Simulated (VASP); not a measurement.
# ZrTa2N4 (Pmma) in VASP: further runs

ZrTa2N4 is run at these levels: PBE; tasks: single point, relaxation of cell and atoms.

All numbers are computed with VASP 6.6.1; they aren't measurements. Logs are shortened: lines on timing, memory, paths and dates and some standing lists are left out, and cuts for length are marked.

### 1 The cell of the first run

It takes space group Pmma (No. 51, orthorhombic). The conventional cell has a = 10.678 Å, b = 3.100 Å, c = 5.167 Å, α = 90.00°, β = 90.00°, γ = 90.00°. Within 2.9 Å of Zr (site symmetry 2/m) lie 6 N at 2.19 to 2.24 Å. Within 2.8 Å of Ta (site symmetry mm2) lie 6 N at 2.13 to 2.18 Å. Ta (site symmetry mm2) has 6 N at 2.12 to 2.23 Å within 2.8 Å. Within 2.8 Å of N (site symmetry m) lie 3 Ta at 2.12 to 2.13 Å and 1 Zr at 2.19 Å and 1 N at 2.53 Å. Within 2.9 Å of N (site symmetry m) lie 3 Ta at 2.18 to 2.23 Å and 2 Zr at 2.24 Å and 1 N at 2.56 Å.

### 2 Single point, PBE

Contents of INCAR:

```
SYSTEM = ZrTa2N4
ALGO     = Normal         ! electronic algorithm
EDIFF    = 1E-7           ! SCF threshold, eV
ENCUT    = 520            ! plane-wave cutoff, eV
GGA      = PE             ! functional
ISIF     = 2              ! what is computed and relaxed
ISMEAR   = 0              ! smearing method
LASPH    = .TRUE.         ! aspherical terms in the spheres
LCHARG   = .FALSE.        ! write CHGCAR
LREAL    = .FALSE.        ! projectors in reciprocal space
LWAVE    = .FALSE.        ! write WAVECAR
NBANDS   = 67             ! bands
NELM     = 100            ! most SCF steps
PREC     = Accurate       ! precision mode
SIGMA    = 0.15           ! smearing width, eV
```

Contents of KPOINTS:

```
k-points
0
G
  1 4 2
  0 0 0
```

Contents of POSCAR:

```
ZrTa2N4
1.0
   10.6782352484      0.0000000000      0.0000000000
    0.0000000000      3.1002613074      0.0000000000
    0.0000000000      0.0000000000      5.1673815049
Zr Ta N
2 4 8
Direct
    0.5000000000      0.0000000000      0.0000000000
    0.0000000000      0.0000000000      0.0000000000
    0.7500000000      0.5000000000      0.8177007555
    0.2500000000      0.0000000000      0.6533332708
    0.2500000000      0.5000000000      0.1822992445
    0.7500000000      0.0000000000      0.3466667292
    0.6316995937      0.0000000000      0.6759967133
    0.3683004063      0.0000000000      0.3240032867
    0.3696793279      0.5000000000      0.8397446848
    0.6303206721      0.5000000000      0.1602553152
    0.8683004063      0.0000000000      0.6759967133
    0.1316995937      0.0000000000      0.3240032867
    0.8696793279      0.5000000000      0.1602553152
    0.1303206721      0.5000000000      0.8397446848
```

Potentials or basis: VASP PAW PBE potentials, release 64 (Zr_sv, Ta_pv, N).

Launch:

```bash
$ cat potpaw_PBE.64/Zr_sv/POTCAR potpaw_PBE.64/Ta_pv/POTCAR potpaw_PBE.64/N/POTCAR > POTCAR
$ mpirun -np 1 vasp_std > vasp.out
```

OUTCAR:

```text
SYSTEM = ZrTa2N4
   EDIFF = 1E-7
   ENCUT = 520
   GGA = PE
   ISIF = 2
   ISMEAR = 0
   LASPH = .TRUE.
   LREAL = .FALSE.
   NELM = 100
   PREC = Accurate

 ion  position               nearest neighbor table
   1  0.500  0.000  0.000-   7 2.19   8 2.19   9 2.24  10 2.24   9 2.24  10 2.24   4 3.21   6 3.21
                             3 3.23   5 3.23   5 3.23   3 3.23
   2  0.000  0.000  0.000-  11 2.19  12 2.19  13 2.24  14 2.24  13 2.24  14 2.24   4 3.21   6 3.21
                             3 3.23   5 3.23   5 3.23   3 3.23
   3  0.750  0.500  0.818-   7 2.13  11 2.13   7 2.13  11 2.13  10 2.18  13 2.18   6 2.89   6 2.89
                             6 3.14   6 3.14   2 3.23   1 3.23   2 3.23   1 3.23
   4  0.250  0.000  0.653-   8 2.12  12 2.12   9 2.23  14 2.23   9 2.23  14 2.23   5 2.89   5 2.89
                             5 3.14   5 3.14   2 3.21   1 3.21
   5  0.250  0.500  0.182-   8 2.13  12 2.13   8 2.13  12 2.13   9 2.18  14 2.18   4 2.89   4 2.89
                             4 3.14   4 3.14   1 3.23   2 3.23   1 3.23   2 3.23
   6  0.750  0.000  0.347-   7 2.12  11 2.12  10 2.23  13 2.23  10 2.23  13 2.23   3 2.89   3 2.89
                             3 3.14   3 3.14   1 3.21   2 3.21
   7  0.632  0.000  0.676-   6 2.12   3 2.13   3 2.13   1 2.19
   8  0.368  0.000  0.324-   4 2.12   5 2.13   5 2.13   1 2.19
   9  0.370  0.500  0.840-   5 2.18   4 2.23   4 2.23   1 2.24   1 2.24
  10  0.630  0.500  0.160-   3 2.18   6 2.23   6 2.23   1 2.24   1 2.24
  11  0.868  0.000  0.676-   6 2.12   3 2.13   3 2.13   2 2.19
  12  0.132  0.000  0.324-   4 2.12   5 2.13   5 2.13   2 2.19
  13  0.870  0.500  0.160-   3 2.18   6 2.23   6 2.23   2 2.24   2 2.24
  14  0.130  0.500  0.840-   5 2.18   4 2.23   4 2.23   2 2.24   2 2.24

  LATTYP: Found a simple orthorhombic cell.
 ALAT       =     3.1002613074
 B/A-ratio  =     1.6667567642
 C/A-ratio  =     3.4443016861

  Lattice vectors:

 A1 = (   0.0000000000,   3.1002613074,   0.0000000000)
 A2 = (   0.0000000000,   0.0000000000,   5.1673815049)
 A3 = (  10.6782352484,   0.0000000000,   0.0000000000)

Analysis of symmetry for initial positions (statically):
=====================================================================
 Subroutine PRICEL returns:
 Original cell was already a primitive cell.

 Routine SETGRP: Setting up the symmetry group for a
 simple orthorhombic supercell.

 Subroutine GETGRP returns: Found  8 space group operations
 (whereof  4 operations were pure point group operations)
 out of a pool of  8 trial point group operations.

The static configuration has the point symmetry C_2h.
 The point group associated with its full space group is D_2h.

Analysis of symmetry for dynamics (positions and initial velocities):
=====================================================================
 Subroutine PRICEL returns:
 Original cell was already a primitive cell.

 Routine SETGRP: Setting up the symmetry group for a
 simple orthorhombic supercell.

 Subroutine GETGRP returns: Found  8 space group operations
 (whereof  4 operations were pure point group operations)
 out of a pool of  8 trial point group operations.

The dynamic configuration has the point symmetry C_2h.
 The point group associated with its full space group is D_2h.

 Subroutine INISYM returns: Found  8 space group operations
 (whereof  4 operations are pure point group operations),
 and found     1 'primitive' translations

----------------------------------------------------------------------------------------

                                     Primitive cell

  volume of cell :     171.0678

  direct lattice vectors                    reciprocal lattice vectors
    10.678235248  0.000000000  0.000000000     0.093648433  0.000000000  0.000000000
     0.000000000  3.100261307  0.000000000     0.000000000  0.322553456  0.000000000
     0.000000000  0.000000000  5.167381505     0.000000000  0.000000000  0.193521612

  length of vectors
    10.678235248  3.100261307  5.167381505     0.093648433  0.322553456  0.193521612

  position of ions in fractional coordinates (direct lattice)
     0.500000000  0.000000000  0.000000000
     0.000000000  0.000000000  0.000000000
     0.750000000  0.500000000  0.817700755
     0.250000000  0.000000000  0.653333271
     0.250000000  0.500000000  0.182299245
[... 38 lines left out ...]
     0.093648433  0.000000000  0.000000000     1.000000000  0.000000000  0.000000000
     0.000000000  0.080638364  0.000000000     0.000000000  0.250000000  0.000000000
     0.000000000  0.000000000  0.096760806     0.000000000  0.000000000  0.500000000

  Length of vectors
     0.093648433  0.080638364  0.096760806

  Shift w.r.t. Gamma in fractional coordinates (k-lattice)
     0.000000000  0.000000000  0.000000000

 Subroutine IBZKPT returns following result:
 ===========================================

 Found      6 irreducible k-points:

 Following reciprocal coordinates:
            Coordinates               Weight
  0.000000  0.000000  0.000000      1.000000
  0.000000  0.250000  0.000000      2.000000
  0.000000  0.500000  0.000000      1.000000
  0.000000  0.000000  0.500000      1.000000
  0.000000  0.250000  0.500000      2.000000
  0.000000  0.500000  0.500000      1.000000
   k-points           NKPTS =      6   k-points in BZ     NKDIM =      6   number of bands    NBANDS=     67
   number of dos      NEDOS =    301   number of ions     NIONS =     14
   total plane-waves  NPLWV =  76800
   dimension x,y,z NGX =    80 NGY =   24 NGZ =   40
   dimension x,y,z NGXF=   160 NGYF=   48 NGZF=   80
   ions per type =               2   4   8
   NGX,Y,Z   is equivalent  to a cutoff of  12.45, 12.87, 12.87 a.u.
   NGXF,Y,Z  is equivalent  to a cutoff of  24.91, 25.74, 25.74 a.u.
 SYSTEM =  ZrTa2N4
   PREC   = accura    normal or accurate (medium, high low for compatibility)
   ISTART =      0    job   : 0-new  1-cont  2-samecut
   ICHARG =      2    charge: 1-file 2-atom 10-const
   ISPIN  =      1    spin polarized calculation?
   LNONCOLLINEAR =      F non collinear calculations
   LSORBIT =      F    spin-orbit coupling
   LASPH  =      T    aspherical Exc in radial PAW
   ENCUT  =  520.0 eV  38.22 Ry    6.18 a.u.  19.85  5.76  9.61*2*pi/ulx,y,z
   NELM   =    100;   NELMIN=  2; NELMDL= -5     # of ELM steps
   EDIFF  = 0.1E-06   stopping-criterion for ELM
   LREAL  =      F    real-space projection
   EDIFFG = 0.1E-05   stopping-criterion for IOM
   NSW    =      0    number of steps for IOM
   IBRION =     -1    ionic relax: 0-MD 1-quasi-New 2-CG
   NFREE  =      0    steps in history (QN), initial steepest desc. (CG)
   ISIF   =      2    stress and relaxation
   ISYM   =      2    0-nonsym 1-usesym 2-fastsym
   POTIM  = 0.5000    time-step for ionic-motion
   TEBEG  =    0.0;   TEEND  =   0.0 temperature during run
   PSTRESS=    0.0 pullay stress
   NELECT =     108.0000    total number of electrons
   NUPDOWN=      -1.0000    fix difference up-down
   EMIN   =  10.00;   EMAX   =-10.00  energy-range for DOS
   EFERMI =   0.00;   METHOD = LEGACY
   ISMEAR =     0;   SIGMA  =   0.15  broadening in eV -4-tet -1-fermi 0-gaus
   EFERMI_NEDOS =   21; number of points for ismear=-14 and -15
   IALGO  =     38    algorithm
   IMIX   =      4    mixing-type and parameters
     AMIX     =   0.40;   BMIX     =  1.00
     AMIX_MAG =   1.60;   BMIX_MAG =  1.00
  volume/ion in A,a.u.               =      12.22        82.46
  Fermi-wavevector in a.u.,A,eV,Ry     =   1.404408  2.653946 26.835614  1.972362
  Thomas-Fermi vector in A             =   2.526973
   LORBIT       =      0    0 simple, 1 ext, 2 COOP (PROOUT), +10 PAW based schemes
   GGA     = PE    functional components
   LHFCALC =     F    Hartree Fock is set to
   AEXX    =    0.0000 exact exchange contribution
   IVDW    =     0    specifies the selected vdW correction
   LEPSILON=     F    determine dielectric tensor
   LRPA    =     F    only Hartree local field effects (RPA)
 non-spin polarized calculation
 Gauss-broadening in eV      SIGMA  =   0.15
  energy-cutoff  :      520.00
  volume of cell :      171.07
 maximum number of plane-waves:      4620
 NGX is ok and might be reduce to    80
   NGX = 39   NGY = 11   NGZ = 19

 number of electron     107.9999996 magnetization

 Free energy of the ion-electron system (eV)
  ---------------------------------------------------
  ext. energy  EPLUGINS =         0.00000000
  ---------------------------------------------------
  free energy    TOTEN  =      -147.04986667 eV

  energy without entropy =     -146.97746069  energy(sigma->0) =     -147.01366368

 E-fermi :   6.5124     XC(G=0): -11.8978

 val. band max:        6.4655921826   @ k =   0.0000   0.2500   0.5000
 cond. band min:       6.5353205025   @ k =   0.0000   0.2500   0.5000
 fundamental gap:      0.0697283199
 Fermi energy:         6.5123857074

 k-point     1 :       0.0000    0.0000    0.0000
  band No.  band energies     occupation
      1     -42.3023      2.00000
      2     -42.3020      2.00000
      3     -28.6821      2.00000
      4     -28.6800      2.00000
      5     -28.2964      2.00000
      6     -28.2918      2.00000
[... 403 lines left out ...]
     65      11.2148      0.00000
     66      11.3693      0.00000
 [bands above 66 left out]

------------------------ aborting loop because EDIFF is reached ----------------------------------------

  FORCE on cell =-STRESS in cart. coord.  units (eV):
  Direction    XX          YY          ZZ          XY          YZ          ZX
  --------------------------------------------------------------------------------------
  -------------------------------------------------------------------------------------
  Total        0.2406163      0.8214488      0.3156012      0.0000000      0.0000000      0.0000000
  in kB        2.2535509      7.6934786      2.9558403      0.0000000      0.0000000      0.0000000
  external PRESSURE =       4.3009566 kB  Pullay stress =       0.0000000 kB

 VOLUME and BASIS-vectors are now :
 -----------------------------------------------------------------------------
  energy-cutoff  :      520.00
  volume of cell :      171.07
      direct lattice vectors                 reciprocal lattice vectors
    10.678235248  0.000000000  0.000000000     0.093648433  0.000000000  0.000000000
     0.000000000  3.100261307  0.000000000     0.000000000  0.322553456  0.000000000
     0.000000000  0.000000000  5.167381505     0.000000000  0.000000000  0.193521612

 POSITION                                       TOTAL-FORCE (eV/Angst)
 -----------------------------------------------------------------------------------
      5.33912      0.00000      0.00000         0.000000     -0.000000      0.000000
      0.00000      0.00000      0.00000         0.000000     -0.000000      0.000000
      8.00868      1.55013      4.22537        -0.000000      0.000000      0.003784
      2.66956      0.00000      3.37602         0.000000     -0.000000      0.004636
      2.66956      1.55013      0.94201         0.000000     -0.000000     -0.003784
      8.00868      0.00000      1.79136         0.000000     -0.000000     -0.004636
      6.74544      0.00000      3.49313        -0.063278     -0.000000      0.008807
      3.93280      0.00000      1.67425         0.063278     -0.000000     -0.008807
      3.94752      1.55013      4.33928        -0.019799     -0.000000     -0.004876
      6.73071      1.55013      0.82810         0.019799     -0.000000      0.004876
      9.27192      0.00000      3.49313         0.063278     -0.000000      0.008807
      1.40632      0.00000      1.67425        -0.063278     -0.000000     -0.008807
      9.28664      1.55013      0.82810        -0.019799     -0.000000      0.004876
      1.39159      1.55013      4.33928         0.019799     -0.000000     -0.004876
 -----------------------------------------------------------------------------------
    total drift:                                0.000000      0.000000      0.000000

  FREE ENERGIE OF THE ION-ELECTRON SYSTEM (eV)
  ---------------------------------------------------
  free  energy   TOTEN  =      -147.0498666673 eV

  energy  without entropy=     -146.9774606883  energy(sigma->0) =     -147.01366368
```

Run time: 71 s. Hardware: 1 thread of AMD EPYC 9R45 (Zen 5), shared host; peak memory 0.25 GiB.

What came out:

```
Free energy            : -147.0499 eV
Pressure               : 0.4 GPa
Largest force          : 0.064 eV/Å
Band gap on the k mesh : zero (band 54 reaches 6.78 eV, above the bottom of band 55 at 6.47 eV)
```

Forces in eV/Å, atoms in the order of the input:
```
Zr   0.000  0.000  0.000
Zr   0.000  0.000  0.000
Ta   0.000  0.000  0.004
Ta   0.000  0.000  0.005
Ta   0.000  0.000 -0.004
Ta   0.000  0.000 -0.005
N   -0.063  0.000  0.009
N    0.063  0.000 -0.009
N   -0.020  0.000 -0.005
N    0.020  0.000  0.005
N    0.063  0.000  0.009
N   -0.063  0.000 -0.009
N   -0.020  0.000  0.005
N    0.020  0.000 -0.005
```

Caveat: the k points lie up to 0.61 Å⁻¹ apart; spin-orbit coupling is left out, which moves the levels of the heavy elements.

(Continued in part 2 of 2.)
